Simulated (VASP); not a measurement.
Here is a VASP 6.6.1 calculation.

INCAR

```
SYSTEM = Zr2Pb3C3
PREC = Accurate ; ENCUT = 520
EDIFF = 1E-6 ; ISMEAR = 0
SIGMA = 0.2 ; LREAL = .False.
LASPH = .True. ; NELM = 80
ALGO = Normal ; ISIF = 2
LWAVE = .False. ; LCHARG = .False.
GGA = PE ; NBANDS = 49
```

The input KPOINTS:

```
Automatic mesh
0
Gamma
  4 4 2
  0 0 0
```

File POSCAR:

```
Zr2Pb3C3
1.0
    2.7948307816     -5.2812684683      0.0000000000
    2.7948307816      5.2812684683      0.0000000000
    0.0000000000      0.0000000000      7.9496187165
Zr Pb C
2 3 3
Direct
    0.0000000000      0.0000000000      0.6988800097
    0.0000000000      0.0000000000      0.3011199903
    0.5000000000      0.5000000000      0.0000000000
    0.1762290053      0.8237709947      0.0000000000
    0.8237709947      0.1762290053      0.0000000000
    0.7349425950      0.7349425950      0.5000000000
    0.2650574050      0.2650574050      0.5000000000
    0.5000000000      0.5000000000      0.5000000000
```

Potentials or basis: VASP PAW PBE potentials, release 64 (Zr_sv, Pb_d, C).

Command:

```sh
$ cat potpaw_PBE.64/Zr_sv/POTCAR potpaw_PBE.64/Pb_d/POTCAR potpaw_PBE.64/C/POTCAR > POTCAR
$ mpirun -np 1 vasp_std > vasp.out
```

Task: Predict the largest force.

Result: 0.040 eV/Å.

Task: What does it give for the band gap on the k mesh?

Result: Zero (bands 39 and 40 overlap by 0.87 eV).

Task: Estimate the pressure.

Result: 0.1 GPa.

Stress tensor (GPa, compression positive):
```
-0.23  0.00  0.00
 0.00  0.54  0.00
 0.00  0.00 -0.13
```

Caveat: the k points lie up to 0.40 Å⁻¹ apart, too coarse for converged energies and pressures of a metal; spin-orbit coupling is left out, which moves the levels of the heavy elements.

Run time: the PBE single point behind this (8 atoms in its input) took 5.8 min (wall time) on one MPI rank of Intel Xeon 6975P-C (Granite Rapids). The host was shared with other jobs, which can slow a run.
